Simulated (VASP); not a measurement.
# CsBr (Fm-3m) in VASP: settings compared, part 2 of 2

VASP 6.6.1. The steps go on from the part before.

### Step 6. Single point, PBE

The input, INCAR:

```
SYSTEM = CsBr
  ALGO = Normal
  EDIFF = 1E-6
  ENCUT = 500
  GGA = PE
  GGA_COMPAT = .FALSE.
  ISIF = 2
  ISMEAR = -4
  LASPH = .TRUE.
  LCHARG = .FALSE.
  LREAL = .FALSE.
  LWAVE = .FALSE.
  NBANDS = 15
  NELM = 120
  PREC = Accurate
  SIGMA = 0.1
```

The input, KPOINTS:

```
k-points
0
G
  4 4 4
  0 0 0
```

The input, POSCAR:

```
CsBr
1.0
    0.0000000000      3.6395080000      3.6395080000
    3.6395080000      0.0000000000      3.6395080000
    3.6395080000      3.6395080000      0.0000000000
Cs Br
1 1
Direct
    0.0000000000      0.0000000000      0.0000000000
    0.5000000000      0.5000000000      0.5000000000
```

Potentials or basis: VASP PAW PBE potentials, release 64 (Cs_sv, Br).

On the command line:

```sh
$ cat potpaw_PBE.64/Cs_sv/POTCAR potpaw_PBE.64/Br/POTCAR > POTCAR
$ mpirun -np 1 vasp_std > vasp.out
```

OUTCAR:

```text
SYSTEM = CsBr
   EDIFF = 1E-6
   ENCUT = 500
   GGA = PE
   ISIF = 2
   ISMEAR = -4
   LASPH = .TRUE.
   LREAL = .FALSE.
   NELM = 120
   PREC = Accurate

 ion  position               nearest neighbor table
   1  0.000  0.000  0.000-
   2  0.500  0.500  0.500-

  LATTYP: Found a face centered cubic cell.
 ALAT       =     7.2790160000

  Lattice vectors:

 A1 = (   0.0000000000,   3.6395080000,   3.6395080000)
 A2 = (   3.6395080000,   0.0000000000,   3.6395080000)
 A3 = (   3.6395080000,   3.6395080000,   0.0000000000)

Analysis of symmetry for initial positions (statically):
=====================================================================
 Subroutine PRICEL returns:
 Original cell was already a primitive cell.

 Routine SETGRP: Setting up the symmetry group for a
 face centered cubic supercell.

 Subroutine GETGRP returns: Found 48 space group operations
 (whereof 48 operations were pure point group operations)
 out of a pool of 48 trial point group operations.

The static configuration has the point symmetry O_h .

Analysis of symmetry for dynamics (positions and initial velocities):
=====================================================================
 Subroutine PRICEL returns:
 Original cell was already a primitive cell.

 Routine SETGRP: Setting up the symmetry group for a
 face centered cubic supercell.

 Subroutine GETGRP returns: Found 48 space group operations
 (whereof 48 operations were pure point group operations)
 out of a pool of 48 trial point group operations.

The dynamic configuration has the point symmetry O_h .

 Subroutine INISYM returns: Found 48 space group operations
 (whereof 48 operations are pure point group operations),
 and found     1 'primitive' translations

----------------------------------------------------------------------------------------

                                     Primitive cell

  volume of cell :      96.4180

  direct lattice vectors                    reciprocal lattice vectors
     0.000000000  3.639508000  3.639508000    -0.137381206  0.137381206  0.137381206
     3.639508000  0.000000000  3.639508000     0.137381206 -0.137381206  0.137381206
     3.639508000  3.639508000  0.000000000     0.137381206  0.137381206 -0.137381206

  length of vectors
     5.147041574  5.147041574  5.147041574     0.237951230  0.237951230  0.237951230

  position of ions in fractional coordinates (direct lattice)
     0.000000000  0.000000000  0.000000000
     0.500000000  0.500000000  0.500000000

  ion indices of the primitive-cell ions
   primitive index   ion index
                 1           1
                 2           2

----------------------------------------------------------------------------------------

 KPOINTS: k-points

Automatic generation of k-mesh.
 Grid dimensions read from file:
 generate k-points for:    4    4    4

 Generating k-lattice:

  Cartesian coordinates                     Fractional coordinates (reciprocal lattice)
    -0.034345302  0.034345302  0.034345302     0.250000000  0.000000000  0.000000000
     0.034345302 -0.034345302  0.034345302     0.000000000  0.250000000  0.000000000
     0.034345302  0.034345302 -0.034345302     0.000000000  0.000000000  0.250000000

  Length of vectors
[... 23 lines left out ...]
   number of dos      NEDOS =    301   number of ions     NIONS =      2
   total plane-waves  NPLWV =  64000
   dimension x,y,z NGX =    40 NGY =   40 NGZ =   40
   dimension x,y,z NGXF=    80 NGYF=   80 NGZF=   80
   ions per type =               1   1
   NGX,Y,Z   is equivalent  to a cutoff of  12.92, 12.92, 12.92 a.u.
   NGXF,Y,Z  is equivalent  to a cutoff of  25.84, 25.84, 25.84 a.u.
 SYSTEM =  CsBr
   PREC   = accura    normal or accurate (medium, high low for compatibility)
   ISTART =      0    job   : 0-new  1-cont  2-samecut
   ICHARG =      2    charge: 1-file 2-atom 10-const
   ISPIN  =      1    spin polarized calculation?
   LNONCOLLINEAR =      F non collinear calculations
   LSORBIT =      F    spin-orbit coupling
   LASPH  =      T    aspherical Exc in radial PAW
   ENCUT  =  500.0 eV  36.75 Ry    6.06 a.u.   9.38  9.38  9.38*2*pi/ulx,y,z
   NELM   =    120;   NELMIN=  2; NELMDL= -5     # of ELM steps
   EDIFF  = 0.1E-05   stopping-criterion for ELM
   LREAL  =      F    real-space projection
   EDIFFG = 0.1E-04   stopping-criterion for IOM
   NSW    =      0    number of steps for IOM
   IBRION =     -1    ionic relax: 0-MD 1-quasi-New 2-CG
   NFREE  =      0    steps in history (QN), initial steepest desc. (CG)
   ISIF   =      2    stress and relaxation
   ISYM   =      2    0-nonsym 1-usesym 2-fastsym
   POTIM  = 0.5000    time-step for ionic-motion
   TEBEG  =    0.0;   TEEND  =   0.0 temperature during run
   PSTRESS=    0.0 pullay stress
   NELECT =      16.0000    total number of electrons
   NUPDOWN=      -1.0000    fix difference up-down
   EMIN   =  10.00;   EMAX   =-10.00  energy-range for DOS
   EFERMI =   0.00;   METHOD = LEGACY
   ISMEAR =    -4;   SIGMA  =   0.10  broadening in eV -4-tet -1-fermi 0-gaus
   EFERMI_NEDOS =   21; number of points for ismear=-14 and -15
   IALGO  =     38    algorithm
   IMIX   =      4    mixing-type and parameters
     AMIX     =   0.40;   BMIX     =  1.00
     AMIX_MAG =   1.60;   BMIX_MAG =  1.00
  volume/ion in A,a.u.               =      48.21       325.33
  Fermi-wavevector in a.u.,A,eV,Ry     =   0.899626  1.700047 11.011569  0.809327
  Thomas-Fermi vector in A             =   2.022483
   LORBIT       =      0    0 simple, 1 ext, 2 COOP (PROOUT), +10 PAW based schemes
   GGA     = PE    functional components
   LHFCALC =     F    Hartree Fock is set to
   AEXX    =    0.0000 exact exchange contribution
   IVDW    =     0    specifies the selected vdW correction
   LEPSILON=     F    determine dielectric tensor
   LRPA    =     F    only Hartree local field effects (RPA)
 non-spin polarized calculation
 Fermi weights with tetrahedron method witout Bloechl corrections
  energy-cutoff  :      500.00
  volume of cell :       96.42
 maximum number of plane-waves:      2468
 NGX is ok and might be reduce to    40
   NGX = 19   NGY = 19   NGZ = 19

 number of electron      15.9999999 magnetization

 Free energy of the ion-electron system (eV)
  ---------------------------------------------------
  ext. energy  EPLUGINS =         0.00000000
  ---------------------------------------------------
  free energy    TOTEN  =        -6.09674869 eV

  energy without entropy =       -6.09674869  energy(sigma->0) =       -6.09674869

 E-fermi :  -1.5173     XC(G=0):  -7.0641

 val. band max:       -1.5385662889   @ k =   0.0000   0.0000   0.0000
 cond. band min:       2.8356202245   @ k =   0.0000   0.0000   0.0000
 fundamental gap:      4.3741865134
 Fermi energy:        -1.5172786003

 k-point     1 :       0.0000    0.0000    0.0000
  band No.  band energies     occupation
      1     -20.8858      2.00000
      2     -13.5781      2.00000
      3      -7.6479      2.00000
      4      -7.6479      2.00000
      5      -7.6479      2.00000
      6      -1.5386      2.00000
      7      -1.5386      2.00000
      8      -1.5386      2.00000
      9       2.8356      0.00000
     10       4.9324      0.00000
     11       4.9324      0.00000
     12       4.9324      0.00000
     13       5.7084      0.00000
     14       5.7084      0.00000
[... 113 lines left out ...]
      2     -13.5874      2.00000
      3      -7.8613      2.00000
      4      -7.8613      2.00000
      5      -7.6593      2.00000
      6      -1.9550      2.00000
      7      -1.6335      2.00000
      8      -1.6335      2.00000
      9       4.8704      0.00000
     10       4.8704      0.00000
     11       5.9113      0.00000
     12       6.6869      0.00000
     13       7.9340      0.00000
     14       8.0304      0.00000
     15       9.3734      0.00000

------------------------ aborting loop because EDIFF is reached ----------------------------------------

  FORCE on cell =-STRESS in cart. coord.  units (eV):
  Direction    XX          YY          ZZ          XY          YZ          ZX
  --------------------------------------------------------------------------------------
  -------------------------------------------------------------------------------------
  Total        0.3355299      0.3355299      0.3355299      0.0000000     -0.0000000      0.0000000
  in kB        5.5754998      5.5754998      5.5754998      0.0000000     -0.0000000      0.0000000
  external PRESSURE =       5.5754998 kB  Pullay stress =       0.0000000 kB

 VOLUME and BASIS-vectors are now :
 -----------------------------------------------------------------------------
  energy-cutoff  :      500.00
  volume of cell :       96.42
      direct lattice vectors                 reciprocal lattice vectors
     0.000000000  3.639508000  3.639508000    -0.137381206  0.137381206  0.137381206
     3.639508000  0.000000000  3.639508000     0.137381206 -0.137381206  0.137381206
     3.639508000  3.639508000  0.000000000     0.137381206  0.137381206 -0.137381206

 POSITION                                       TOTAL-FORCE (eV/Angst)
 -----------------------------------------------------------------------------------
      0.00000      0.00000      0.00000        -0.000000      0.000000     -0.000000
      3.63951      3.63951      3.63951         0.000000      0.000000      0.000000
 -----------------------------------------------------------------------------------
    total drift:                                0.000000     -0.000000      0.000000

  FREE ENERGIE OF THE ION-ELECTRON SYSTEM (eV)
  ---------------------------------------------------
  free  energy   TOTEN  =        -6.0967486934 eV

  energy  without entropy=       -6.0967486934  energy(sigma->0) =       -6.09674869
```

stdout:

```text
POSCAR found type information on POSCAR CsBr
 POSCAR found :  2 types and       2 ions
 scaLAPACK will be used
 LDA part: xc-table for (Slater+PW92), standard interpolation
 POSCAR, INCAR and KPOINTS ok, starting setup
 FFT: planning ... GRIDC
 FFT: planning ... GRID_SOFT
 FFT: planning ... GRID
 WAVECAR not read
 entering main loop
```

Wall time 33 s (1 thread of Intel Xeon 8259CL, shared host); peak memory 0.23 GiB.

What came out:

```
Free energy            : -6.0967 eV
Pressure               : 0.6 GPa
Band gap on the k mesh : 4.37 eV, direct
```

Levels at points of the mesh, in eV from the valence-band top:
| k point | band 4 | band 5 | band 6 | band 7 | band 8 | band 9 | band 10 | band 11 | band 12 | band 13 |
| --- | --- | --- | --- | --- | --- | --- | --- | --- | --- | --- |
| (0.00, 0.00, 0.00) | -6.11 | -6.11 | 0.00 | 0.00 | 0.00 | 4.37 | 6.47 | 6.47 | 6.47 | 7.25 |
| (0.50, 0.00, 0.00) | -6.12 | -6.12 | -0.72 | -0.36 | -0.36 | 6.75 | 6.96 | 8.20 | 8.20 | 9.87 |
| (0.50, 0.50, 0.00) | -6.23 | -6.23 | -0.11 | -0.03 | -0.03 | 5.08 | 6.72 | 8.16 | 8.69 | 8.72 |

Caveat: spin-orbit coupling is left out, which moves the levels of the heavy elements.

### Step 7. The runs side by side

```csv
level,potentials or basis,smearing,gap on the mesh (eV),pressure (GPa)
PBE,"VASP PAW PBE potentials, release 64 (Cs_sv, Br)",fermi-dirac 0.1 eV,4.37,0.6
LDA,"VASP PAW LDA potentials, release 64 (Cs_sv, Br)",methfessel-paxton 0.05 eV,3.98,-1.3
PBE,"VASP PAW PBE potentials, release 64 (Cs_sv, Br)",methfessel-paxton 0.01 eV,4.37,0.6
PBE,"VASP PAW PBE potentials, release 64 (Cs_sv, Br)",tetrahedron,4.37,0.6
```

Alike in all rows: task single point; no spin polarisation; cell as given; k mesh 4 × 4 × 4; cutoff (eV) 500.

Caveats: spin-orbit coupling is left out, which moves the levels of the heavy elements.

Absolute energies hang on the potentials; compare differences alone.
